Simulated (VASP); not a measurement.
A run of VASP 6.6.1 is set up as follows.

INCAR

```
SYSTEM = Zr18HO36F
PREC = Accurate
ENCUT = 520
EDIFF = 1E-6
ISMEAR = 0
SIGMA = 0.03
LREAL = Auto
LASPH = .True.
NELM = 120
ALGO = Normal
ISIF = 2
LWAVE = .False.
LCHARG = .True.
GGA = PE
IVDW = 12
LELF = .True.
LVHAR = .True.
NBANDS = 254
GGA_COMPAT = .False.
NELMDL = -8
```

The input KPOINTS:

```
regular mesh
0
Gamma
  1 1 1
  0 0 0
```

POSCAR

```
Zr18HO36F
1.0
   10.7975210000      0.0000000000      0.0000000000
    5.3987600000      9.3509270000      0.0000000000
    0.0000000000      0.0000000000     19.9080690000
Zr O F H
18 36 1 1
Direct
    0.8888890000      0.2222220000      0.1624810000
    0.2222220000      0.2222220000      0.1624810000
    0.5555560000      0.2222220000      0.1624810000
    0.8888890000      0.5555560000      0.1624810000
    0.2222220000      0.5555560000      0.1624810000
    0.5555560000      0.5555560000      0.1624810000
    0.8888890000      0.8888890000      0.1624810000
    0.2222220000      0.8888890000      0.1624810000
    0.5555560000      0.8888890000      0.1624810000
    0.0049851700     -0.0054321300      0.3054717100
    0.3335274800      0.0001183700      0.3058807300
    0.6659333200     -0.0029861800      0.3053498700
    0.0011792300      0.3343087700      0.3056949900
    0.3306621600      0.3322940100      0.3053265900
    0.6724074200      0.3391494200      0.3100426500
    0.0000446400      0.6659395700      0.3042279600
    0.3281851500      0.6716302900      0.3054640500
    0.6680470000      0.6678912700      0.3057172200
    0.1098611700      0.4431788900      0.3450216100
    0.4020496500      0.4676363600      0.3532438900
    0.7853467300      0.4519816500      0.3425391400
    0.1113398000      0.7780446300      0.3446194100
    0.4430961900      0.7809533900      0.3446496900
    0.7761268400      0.7766993000      0.3450802000
    0.1141790000      0.1099370100      0.3446152300
    0.4432470600      0.1099870700      0.3446734600
    0.8008502200      0.0687950000      0.3532180700
    0.0000000000      0.0000000000      0.1993840000
    0.3333330000      0.0000000000      0.1993840000
    0.6666670000      0.0000000000      0.1993840000
    0.0000000000      0.3333330000      0.1993840000
    0.3333330000      0.3333330000      0.1993840000
    0.6666670000      0.3333330000      0.1993840000
    0.0000000000      0.6666670000      0.1993840000
    0.3333330000      0.6666670000      0.1993840000
    0.6666670000      0.6666670000      0.1993840000
    0.8864760400      0.2191347200      0.2716156300
    0.2224760800      0.2228761200      0.2674983300
    0.5597230500      0.2265267700      0.2739535500
    0.8910292400      0.5577611200      0.2665108700
    0.2200322500      0.5558744900      0.2665199800
    0.5523638100      0.5531283800      0.2716378000
    0.8891670900      0.8866282700      0.2665294800
    0.2221716200      0.8888752500      0.2676379600
    0.5560827300      0.8892171200      0.2674653400
    0.7777780000      0.7777780000      0.1255770000
    0.1111110000      0.7777780000      0.1255770000
    0.4444440000      0.7777780000      0.1255770000
    0.7777780000      0.1111110000      0.1255770000
    0.1111110000      0.1111110000      0.1255770000
    0.4444440000      0.1111110000      0.1255770000
    0.7777780000      0.4444440000      0.1255770000
    0.1111110000      0.4444440000      0.1255770000
    0.4444440000      0.4444440000      0.1255770000
    0.6567369400      0.3234010400      0.4064744900
    0.6134282100      0.2800482600      0.3970743000
```

Potentials or basis: VASP PAW PBE potentials, release 64 (Zr_sv, O, F, H).

Launch:

```sh
$ cat potpaw_PBE.64/Zr_sv/POTCAR potpaw_PBE.64/O/POTCAR potpaw_PBE.64/F/POTCAR potpaw_PBE.64/H/POTCAR > POTCAR
$ mpirun -np 1 vasp_gam > vasp.out
```

Problem. What does it give for the dispersion energy per atom?

Solution. -0.166 eV.

Problem. Predict the band gap on the k mesh.

Solution. 3.26 eV.

Forces in eV/Å, atoms in the order of the input:
```
Zr  -0.385 -0.028  0.416
Zr   0.050 -0.017  0.120
Zr   0.368  0.212  0.709
Zr   0.256  0.152 -0.019
Zr  -0.111  0.160  0.241
Zr  -0.216 -0.317  0.420
Zr   0.080 -0.176  0.250
Zr  -0.092 -0.054  0.125
Zr   0.009  0.051  0.117
Zr  -0.907 -0.040  0.646
Zr  -0.066 -0.038 -0.063
Zr   0.954 -0.035  0.440
Zr   0.615 -0.193 -0.172
Zr   0.437  0.854  0.447
Zr   1.561  0.904 -6.893
Zr   0.322  0.201 -0.016
Zr  -0.493 -0.755  0.657
Zr   0.117  0.624 -0.173
O   -0.226 -0.081  0.037
O    0.773 -0.878 -0.302
O   -0.653 -0.377  0.443
O   -0.026 -0.020 -0.003
O    0.175 -0.044  0.026
O   -0.176 -0.165  0.036
O    0.046  0.172  0.035
O    0.025  0.013  0.110
O   -0.365  1.103 -0.301
O    0.094  0.198  0.139
O    0.010  0.008  0.277
O   -0.139  0.520  0.280
O   -0.387 -0.183  0.543
O    0.382 -0.377  0.278
O    0.206  0.123  0.207
O   -0.021 -0.024 -0.244
O    0.225 -0.018  0.131
O   -0.355 -0.243  0.546
O   -0.495  0.582  0.154
O   -0.199 -0.039 -0.042
O    0.301  0.163  0.191
O   -0.193 -0.105  0.090
O   -0.376  0.185 -0.492
O    0.273 -0.721  0.152
O   -0.032 -0.418 -0.489
O    0.153  0.085 -0.125
O   -0.132 -0.159 -0.035
O   -0.131 -0.009 -0.509
O    0.070  0.035 -0.530
O    0.048 -0.064 -0.550
O   -0.026  0.133 -0.575
O   -0.027  0.075 -0.548
O    0.055  0.031 -0.551
O   -0.021 -0.010 -0.555
O   -0.073 -0.109 -0.510
O    0.103 -0.083 -0.578
F    8.256  4.769  6.510
H   -9.638 -5.570 -0.497
```

Caveat: the k points lie up to 0.67 Å⁻¹ apart.

Time and hardware: the PBE+D3(BJ) single point behind this (56 atoms in its input) took 46 min (wall time) on one MPI rank of Intel Xeon 8259CL. The host was shared with other jobs.
